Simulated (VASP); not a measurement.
# WS (Pm-3m) in VASP: single point with PBE

Aim: the single point of WS with PBE.

Everything below comes from runs of VASP 6.6.1. Logs are shortened: lines on timing, memory, paths and dates and some standing lists are left out, and cuts for length are marked.

## 1. The cell of the first run

The structure is cubic, space group Pm-3m (No. 221). Conventional cell: a = 3.008 Å, b = 3.008 Å, c = 3.008 Å, α = 90.00°, β = 90.00°, γ = 90.00°. W (site symmetry m-3m) has 8 S at 2.61 Å and 6 W at 3.01 Å within 3.4 Å. Within 3.4 Å of S (site symmetry m-3m) lie 8 W at 2.61 Å and 6 S at 3.01 Å.

## 2. Single point, PBE, collinear spin

INCAR

```
SYSTEM = WS
ALGO = Normal ; EDIFF = 1E-6
ENCUT = 500 ; GGA = PE
GGA_COMPAT = .FALSE. ; ISIF = 2
ISMEAR = 0 ; ISPIN = 2
LASPH = .TRUE. ; LCHARG = .FALSE.
LMAXMIX = 4 ; LORBIT = 11
LREAL = .FALSE. ; LWAVE = .FALSE.
MAGMOM = 1 -1 0 0 ; NBANDS = 32
NELM = 200 ; PREC = Accurate
SIGMA = 0.1
```

KPOINTS

```
k-points
0
G
  14 14 7
  0 0 0
```

POSCAR

```
WS
1.0
    3.0080722393      0.0000000000      0.0000000000
    0.0000000000      3.0080722393      0.0000000000
    0.0000000000      0.0000000000      6.0161444787
W S
2 2
Direct
    1.0000000000      1.0000000000      0.0000000000
    1.0000000000      1.0000000000      0.5000000000
    0.5000000000      0.5000000000      0.2500000000
    0.5000000000      0.5000000000      0.7500000000
```

Potentials or basis: VASP PAW PBE potentials, release 64 (W_sv, S).

Launch:

```sh
> cat potpaw_PBE.64/W_sv/POTCAR potpaw_PBE.64/S/POTCAR > POTCAR
> mpirun -np 1 vasp_std > vasp.out
```

OUTCAR:

```text
SYSTEM = WS
   EDIFF = 1E-6
   ENCUT = 500
   GGA = PE
   ISIF = 2
   ISMEAR = 0
   ISPIN = 2
   LASPH = .TRUE.
   LORBIT = 11
   LREAL = .FALSE.
   NELM = 200
   PREC = Accurate

 ion  position               nearest neighbor table
   1  0.000  0.000  0.000-   3 2.61   4 2.61   3 2.61   4 2.61   3 2.61   4 2.61   3 2.61   4 2.61
                             2 3.01   2 3.01
   2  0.000  0.000  0.500-   3 2.61   4 2.61   3 2.61   4 2.61   3 2.61   4 2.61   3 2.61   4 2.61
                             1 3.01   1 3.01
   3  0.500  0.500  0.250-   1 2.61   2 2.61   1 2.61   2 2.61   1 2.61   2 2.61   1 2.61   2 2.61

   4  0.500  0.500  0.750-   1 2.61   2 2.61   1 2.61   2 2.61   1 2.61   2 2.61   1 2.61   2 2.61

  LATTYP: Found a simple tetragonal cell.
 ALAT       =     3.0080722393
 C/A-ratio  =     2.0000000000

  Lattice vectors:

 A1 = (   3.0080722393,   0.0000000000,   0.0000000000)
 A2 = (   0.0000000000,   3.0080722393,   0.0000000000)
 A3 = (   0.0000000000,   0.0000000000,   6.0161444787)

Analysis of symmetry for initial positions (statically):
=====================================================================
 Subroutine PRICEL returns following result:

  LATTYP: Found a simple cubic cell.
 ALAT       =     3.0080722393

  Lattice vectors:

 A1 = (   3.0080722393,   0.0000000000,   0.0000000000)
 A2 = (   0.0000000000,   3.0080722393,   0.0000000000)
 A3 = (   0.0000000000,   0.0000000000,   3.0080722394)

   2 primitive cells build up your supercell.

 Routine SETGRP: Setting up the symmetry group for a
 simple tetragonal supercell.

 Subroutine GETGRP returns: Found 16 space group operations
 (whereof 16 operations were pure point group operations)
 out of a pool of 16 trial point group operations.

The static configuration has the point symmetry D_4h.

Analysis of symmetry for dynamics (positions and initial velocities):
=====================================================================
 Subroutine PRICEL returns following result:

  LATTYP: Found a simple cubic cell.
 ALAT       =     3.0080722393

  Lattice vectors:

 A1 = (   3.0080722393,   0.0000000000,   0.0000000000)
 A2 = (   0.0000000000,   3.0080722393,   0.0000000000)
 A3 = (   0.0000000000,   0.0000000000,   3.0080722394)

   2 primitive cells build up your supercell.

 Routine SETGRP: Setting up the symmetry group for a
 simple tetragonal supercell.

 Subroutine GETGRP returns: Found 16 space group operations
 (whereof 16 operations were pure point group operations)
 out of a pool of 16 trial point group operations.

The dynamic configuration has the point symmetry D_4h.

Analysis of structural, dynamic, and magnetic symmetry:
=====================================================================
 Subroutine PRICEL returns following result:

  LATTYP: Found a simple cubic cell.
 ALAT       =     3.0080722393

  Lattice vectors:

 A1 = (   3.0080722393,   0.0000000000,   0.0000000000)
 A2 = (   0.0000000000,   3.0080722393,   0.0000000000)
 A3 = (   0.0000000000,   0.0000000000,   3.0080722394)

   2 primitive cells build up your supercell.

 Routine SETGRP: Setting up the symmetry group for a
 simple tetragonal supercell.

 Subroutine GETGRP returns: Found 16 space group operations
 (whereof 16 operations were pure point group operations)
 out of a pool of 16 trial point group operations.

The overall configuration has the point symmetry D_4h.

 Subroutine INISYM returns: Found 16 space group operations
 (whereof 16 operations are pure point group operations),
 and found     2 'primitive' translations

----------------------------------------------------------------------------------------

                                     Primitive cell

  volume of cell :      27.2185

  direct lattice vectors                    reciprocal lattice vectors
     3.008072239  0.000000000  0.000000000     0.332438825  0.000000000  0.000000000
     0.000000000  3.008072239  0.000000000     0.000000000  0.332438825  0.000000000
     0.000000000  0.000000000  3.008072239     0.000000000  0.000000000  0.332438825

  length of vectors
     3.008072239  3.008072239  3.008072239     0.332438825  0.332438825  0.332438825

  position of ions in fractional coordinates (direct lattice)
     0.000000000  0.000000000  0.000000000
     0.500000000  0.500000000  0.500000000

  ion indices of the primitive-cell ions
   primitive index   ion index
                 1           1
                 2           3

----------------------------------------------------------------------------------------

 KPOINTS: k-points

Automatic generation of k-mesh.
 Grid dimensions read from file:
 generate k-points for:   14   14    7

 Generating k-lattice:

  Cartesian coordinates                     Fractional coordinates (reciprocal lattice)
     0.023745630  0.000000000  0.000000000     0.071428571  0.000000000  0.000000000
     0.000000000  0.023745630  0.000000000     0.000000000  0.071428571  0.000000000
     0.000000000  0.000000000  0.023745630     0.000000000  0.000000000  0.142857143

  Length of vectors
     0.023745630  0.023745630  0.023745630

  Shift w.r.t. Gamma in fractional coordinates (k-lattice)
     0.000000000  0.000000000  0.000000000

 Subroutine IBZKPT returns following result:
 ===========================================

 Found    144 irreducible k-points:

 Following reciprocal coordinates:
            Coordinates               Weight
  0.000000  0.000000  0.000000      1.000000
  0.071429  0.000000  0.000000      4.000000
  0.142857  0.000000  0.000000      4.000000
  0.214286  0.000000  0.000000      4.000000
  0.285714  0.000000  0.000000      4.000000
  0.357143  0.000000  0.000000      4.000000
[... 16 lines left out ...]
  0.285714  0.214286  0.000000      8.000000
  0.357143  0.214286  0.000000      8.000000
 [... further k-points ...]
   k-points           NKPTS =    144   k-points in BZ     NKDIM =    144   number of bands    NBANDS=     32
   number of dos      NEDOS =    301   number of ions     NIONS =      4
   total plane-waves  NPLWV =  27648
   dimension x,y,z NGX =    24 NGY =   24 NGZ =   48
   dimension x,y,z NGXF=    48 NGYF=   48 NGZF=   96
   ions per type =               2   2
   NGX,Y,Z   is equivalent  to a cutoff of  13.26, 13.26, 13.26 a.u.
   NGXF,Y,Z  is equivalent  to a cutoff of  26.53, 26.53, 26.53 a.u.
 SYSTEM =  WS
   PREC   = accura    normal or accurate (medium, high low for compatibility)
   ISTART =      0    job   : 0-new  1-cont  2-samecut
   ICHARG =      2    charge: 1-file 2-atom 10-const
   ISPIN  =      2    spin polarized calculation?
   LNONCOLLINEAR =      F non collinear calculations
   LSORBIT =      F    spin-orbit coupling
   LASPH  =      T    aspherical Exc in radial PAW
   ENCUT  =  500.0 eV  36.75 Ry    6.06 a.u.   5.48  5.48 10.97*2*pi/ulx,y,z
   NELM   =    200;   NELMIN=  2; NELMDL= -5     # of ELM steps
   EDIFF  = 0.1E-05   stopping-criterion for ELM
   LREAL  =      F    real-space projection
   EDIFFG = 0.1E-04   stopping-criterion for IOM
   NSW    =      0    number of steps for IOM
   IBRION =     -1    ionic relax: 0-MD 1-quasi-New 2-CG
   NFREE  =      0    steps in history (QN), initial steepest desc. (CG)
   ISIF   =      2    stress and relaxation
   ISYM   =      2    0-nonsym 1-usesym 2-fastsym
   POTIM  = 0.5000    time-step for ionic-motion
   TEBEG  =    0.0;   TEEND  =   0.0 temperature during run
   PSTRESS=    0.0 pullay stress
   NELECT =      40.0000    total number of electrons
   NUPDOWN=      -1.0000    fix difference up-down
   EMIN   =  10.00;   EMAX   =-10.00  energy-range for DOS
   EFERMI =   0.00;   METHOD = LEGACY
   ISMEAR =     0;   SIGMA  =   0.10  broadening in eV -4-tet -1-fermi 0-gaus
   EFERMI_NEDOS =   21; number of points for ismear=-14 and -15
   IALGO  =     38    algorithm
   IMIX   =      4    mixing-type and parameters
     AMIX     =   0.40;   BMIX     =  1.00
     AMIX_MAG =   1.60;   BMIX_MAG =  1.00
  volume/ion in A,a.u.               =      13.61        91.84
  Fermi-wavevector in a.u.,A,eV,Ry     =   1.477281  2.791657 29.692816  2.182360
  Thomas-Fermi vector in A             =   2.591705
   LORBIT       =     11    0 simple, 1 ext, 2 COOP (PROOUT), +10 PAW based schemes
   GGA     = PE    functional components
   LHFCALC =     F    Hartree Fock is set to
   AEXX    =    0.0000 exact exchange contribution
   IVDW    =     0    specifies the selected vdW correction
   LEPSILON=     F    determine dielectric tensor
   LRPA    =     F    only Hartree local field effects (RPA)
 spin polarized calculation
 Gauss-broadening in eV      SIGMA  =   0.10
  energy-cutoff  :      500.00
  volume of cell :       54.44
 maximum number of plane-waves:      1421
 NGX is ok and might be reduce to    24

 number of electron      39.9999992 magnetization       0.0000000

 number of electron      39.9999992 magnetization      -0.0000000

 Free energy of the ion-electron system (eV)
  ---------------------------------------------------
  ext. energy  EPLUGINS =         0.00000000
  ---------------------------------------------------
  free energy    TOTEN  =       -33.20440320 eV

  energy without entropy =      -33.19014079  energy(sigma->0) =      -33.19727200

 E-fermi :  12.6195     XC(G=0): -13.2522

 val. band max:       12.5985758539   @ k =   0.3571   0.3571   0.2857
 cond. band min:      12.6270730670   @ k =   0.2857   0.2143   0.0000
 fundamental gap:      0.0284972131
 Fermi energy:        12.6194980785

 spin component 1

 k-point     1 :       0.0000    0.0000    0.0000
  band No.  band energies     occupation
      1     -61.7936      1.00000
      2     -61.7750      1.00000
      3     -26.2965      1.00000
      4     -25.8821      1.00000
      5     -25.8821      1.00000
      6     -25.8821      1.00000
[... 24 lines left out ...]
     31      20.7114      0.00000
     32      21.8396      0.00000

 k-point     2 :       0.0714    0.0000    0.0000
  band No.  band energies     occupation
      1     -61.7926      1.00000
      2     -61.7741      1.00000
      3     -26.2933      1.00000
      4     -25.9033      1.00000
      5     -25.8802      1.00000
      6     -25.8802      1.00000
[... 24 lines left out ...]
     31      21.1219      0.00000
     32      21.8338      0.00000
[... 733 lines left out ...]
     31      21.1758      0.00000
     32      22.3948      0.00000

 k-point    24 :       0.3571    0.2143    0.0000
  band No.  band energies     occupation
      1     -61.7714      1.00000
      2     -61.7534      1.00000
      3     -26.2216      1.00000
      4     -26.1973      1.00000
      5     -26.1401      1.00000
      6     -26.0061      1.00000
[... 24 lines left out ...]
     31      21.6158      0.00000
     32      22.2320      0.00000

 [... further k-points ...]

 spin component 2

 k-point     1 :       0.0000    0.0000    0.0000
  band No.  band energies     occupation
      1     -61.7936      1.00000
      2     -61.7750      1.00000
      3     -26.2965      1.00000
      4     -25.8821      1.00000
      5     -25.8821      1.00000
      6     -25.8821      1.00000
[... 24 lines left out ...]
     31      20.7114      0.00000
     32      21.8396      0.00000

 k-point     2 :       0.0714    0.0000    0.0000
  band No.  band energies     occupation
      1     -61.7926      1.00000
      2     -61.7741      1.00000
      3     -26.2933      1.00000
      4     -25.9033      1.00000
      5     -25.8802      1.00000
      6     -25.8802      1.00000
[... 24 lines left out ...]
     31      21.1219      0.00000
     32      21.8338      0.00000
[... 733 lines left out ...]
     31      21.1758      0.00000
     32      22.3948      0.00000

 k-point    24 :       0.3571    0.2143    0.0000
  band No.  band energies     occupation
      1     -61.7714      1.00000
      2     -61.7534      1.00000
      3     -26.2216      1.00000
      4     -26.1973      1.00000
      5     -26.1401      1.00000
      6     -26.0061      1.00000
[... 24 lines left out ...]
     31      21.6158      0.00000
     32      22.2320      0.00000

 [... further k-points ...]
[... 5 lines left out ...]
  --------------------------------------------------------------------------------------
  -------------------------------------------------------------------------------------
  Total        0.1361643      0.1361643      0.1361427      0.0000000     -0.0000000      0.0000000
  in kB        4.0075513      4.0075513      4.0069161      0.0000000     -0.0000000      0.0000000
  external PRESSURE =       4.0073396 kB  Pullay stress =       0.0000000 kB

 VOLUME and BASIS-vectors are now :
 -----------------------------------------------------------------------------
  energy-cutoff  :      500.00
  volume of cell :       54.44
      direct lattice vectors                 reciprocal lattice vectors
     3.008072239  0.000000000  0.000000000     0.332438825  0.000000000  0.000000000
     0.000000000  3.008072239  0.000000000     0.000000000  0.332438825  0.000000000
     0.000000000  0.000000000  6.016144479     0.000000000  0.000000000  0.166219412

 POSITION                                       TOTAL-FORCE (eV/Angst)
 -----------------------------------------------------------------------------------
      0.00000      0.00000      0.00000         0.000000      0.000000      0.000000
      0.00000      0.00000      3.00807         0.000000      0.000000     -0.000000
      1.50404      1.50404      1.50404         0.000000     -0.000000      0.000000
      1.50404      1.50404      4.51211         0.000000     -0.000000      0.000000
 -----------------------------------------------------------------------------------
    total drift:                                0.000000     -0.000000      0.000000

  FREE ENERGIE OF THE ION-ELECTRON SYSTEM (eV)
  ---------------------------------------------------
  free  energy   TOTEN  =       -33.2044032029 eV

  energy  without entropy=      -33.1901407878  energy(sigma->0) =      -33.19727200

 total charge

# of ion       s       p       d       tot
------------------------------------------
    1        2.298   6.245   3.476  12.019
    2        2.298   6.245   3.476  12.019
    3        1.321   2.298   0.000   3.618
    4        1.321   2.298   0.000   3.618
--------------------------------------------------
tot          7.238  17.086   6.951  31.275

 magnetization (x)

# of ion       s       p       d       tot
------------------------------------------
    1       -0.000  -0.000   0.000   0.000
    2        0.000   0.000  -0.000  -0.000
    3        0.000   0.000   0.000   0.000
    4        0.000   0.000   0.000   0.000
--------------------------------------------------
tot          0.000   0.000   0.000   0.000
```

Wall time 9 min (1 thread of Oxide Virtual Turin-like, shared host); peak memory 0.4 GiB.

Results:

| Property | Result |
| --- | --- |
| Free energy | -33.2044 eV |
| Pressure | 0.4 GPa |
| Band gap on the k mesh | zero (filled and empty bands overlap) |
| Net moment | 0.00 μB per cell |
| Valence electrons inside the program's atomic spheres | W 12.02; S 3.62 |

Caveat: spin-orbit coupling is left out, which moves the levels of the heavy elements.

The gap in the log of VASP goes by the Fermi energy; the results here count the filled bands.